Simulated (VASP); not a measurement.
Input of a VASP 6.6.1 run:

Contents of INCAR:

```
ALGO     = Normal         # electronic algorithm
DIPOL    = 0.5 0.5 0.500
EDIFF    = 1E-7           # SCF threshold, eV
ENCUT    = 520            # plane-wave cutoff, eV
GGA      = PS             # functional
IDIPOL   = 3            
ISIF     = 2              # what is computed and relaxed
ISMEAR   = -1             # smearing method
ISPIN    = 2              # spin polarisation
LASPH    = T              # aspherical terms in the spheres
LCHARG   = F              # write CHGCAR
LDIPOL   = T            
LMAXMIX  = 4              # l up to which the mixer works
LORBIT   = 11             # projections on sites
LREAL    = F              # projectors in reciprocal space
LWAVE    = F              # write WAVECAR
MAGMOM   = 1 1 1 1 1      # initial moments
NBANDS   = 37             # bands
NELM     = 150            # most SCF steps
PREC     = Accurate       # precision mode
SIGMA    = 0.05           # smearing width, eV
```

Contents of KPOINTS:

```
k-points
0
Gamma
  15 15 1
```

POSCAR

```
Ni
1.0
    2.4483042280      0.0000000000      0.0000000000
   -1.2241521140      2.1202936576      0.0000000000
    0.0000000000      0.0000000000     23.9961000000
Ni
5
Direct
    0.3333333335      0.1666666665      0.3333869226
    0.6666666665      0.8333333335      0.4166934611
    0.9999999995      0.5000000005      0.4999999996
    0.3333333335      0.1666666665      0.5833065389
    0.6666666665      0.8333333335      0.6666130774
```

Potentials or basis: VASP PAW PBE potentials, release 64 (Ni).

The run is started by

```sh
$ cat potpaw_PBE.64/Ni/POTCAR > POTCAR
$ mpirun -np 1 vasp_std > vasp.out
```

**Question.** Estimate the largest force.

**Answer.** 0.164 eV/Å.

**Question.** What does it give for the net moment?

**Answer.** 3.33 μB per cell.

**Question.** Estimate the site moments.

**Answer.** Ni +0.68, +0.65 (each value once) μB.

Forces on the atoms (eV/Å):
```
Ni   0.000  0.000  0.164
Ni   0.000  0.000 -0.151
Ni   0.000  0.000  0.000
Ni   0.000  0.000  0.151
Ni   0.000  0.000 -0.164
```

Caveat: the PAW data sets were made with another functional, which shifts forces and pressure a little.

Timing: the PBEsol single point behind this (5 atoms in its input) took 5.1 min of wall time on one MPI rank of Intel Xeon 6975P-C (Granite Rapids). The host was shared with other jobs, which can slow a run.
